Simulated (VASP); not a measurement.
Mo3W, 4 atoms in the cell. It takes space group P4/mmm (No. 123, tetragonal). The conventional cell has a = 3.167 Å, b = 3.167 Å, c = 6.332 Å, α = 90.00°, β = 90.00°, γ = 90.00°. Mo (site symmetry 4mm) has 10 Mo at 2.74 to 3.17 Å and 4 W at 2.74 Å within 3.6 Å. Within 3.6 Å of Mo (site symmetry 4/mmm) lie 12 Mo at 2.74 to 3.17 Å and 2 W at 3.17 Å. Within 3.6 Å of W (site symmetry 4/mmm) lie 10 Mo at 2.74 to 3.17 Å and 4 W at 3.17 Å. 

```yaml
Program: VASP 6.6.1
Task: single point
Functional: PBE
Potentials_or_basis: VASP PAW PBE potentials, release 64 (Mo_sv, W_sv)
Cutoff: 500 eV
k_mesh: 6 × 6 × 3
Occupations: gaussian, width 0.2 eV
Spin: no spin polarisation
Dipole_correction: no
Further_INCAR_settings: ALGO = Normal; EDIFF = 1e-06; NBANDS = 36
```

Potentials or basis: VASP PAW PBE potentials, release 64 (Mo_sv, W_sv).

Run with:

```bash
$ cat potpaw_PBE.64/Mo_sv/POTCAR potpaw_PBE.64/W_sv/POTCAR > POTCAR
$ mpirun -np 1 vasp_std > vasp.out
```

Hardware: 1 thread of Intel Xeon 8481C, with other jobs on the host.

Q: Estimate the wall time of this run.

A: Wall time 41 s on 1 thread of Intel Xeon 8481C (shared host), peak memory 0.19 GiB. Counts: scf iterations 14, k points 20.
